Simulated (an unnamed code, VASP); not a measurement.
## Two plane-wave programs on AlCu3

```xyz
4
Lattice="3.6788 0.0000 0.0000 0.0000 3.6788 0.0000 0.0000 0.0000 3.6788" Properties=species:S:1:pos:R:3 pbc="T T T"
Al    0.0000    0.0000    0.0000
Cu    1.8394    1.7803    0.0000
Cu    1.8394    0.0000    1.8394
Cu    0.0000    1.8984    1.8394
```

Change from the starting cell: mode 5 frozen in at -0.058 Å, equal normal strain along x, y and z +0.0250.

Alike in both runs: task single point; functional LDA; k mesh 12 × 12 × 12; occupations gaussian, width 0.15 eV; no spin polarisation.

|  | VASP | unnamed code |
| --- | --- | --- |
| version | VASP 6.6.1 | unnamed code |
| potentials or method | VASP PAW LDA potentials, release 64 (Al, Cu), cutoff 520 eV | scalar-relativistic, plane waves, PAW |
| valence electrons in the cell | 36 | 60 |

|  | VASP | unnamed code | unnamed code less VASP |
| --- | --- | --- | --- |
| gap on the k mesh at the Fermi level (eV) | none | none | - |
| pressure (GPa) | -9.6 | -10.2 | -0.60 |
| rms of the force components (eV/Å) | 0.113 | 0.112 | -0.0013 |

LDA's correlation is that of Perdew and Zunger in VASP and of Perdew and Wang (1992) in the unnamed code. Atom by atom the forces differ by 0.001 eV/Å (rms over components). A gap of «none» marks a metal or a gap that the smearing closes. VASP's potentials hold 36 valence electrons a cell and the unnamed code's 60, so a difference there can come from the potentials and not from the codes.

How long it took:

- unnamed code: 32 s of wall time on 2 threads of an Arm Neoverse V1, started by `dft run input.yaml --threads 2 --pin off --max-ram 4096MiB --backend cpu --events-out ev --progress --plain --runs-dir out`.

Each time is that of a single run on a shared host, so it is rough. A time includes anything else that the run computed. The unnamed code was a development build. These times show the scale of the cost.
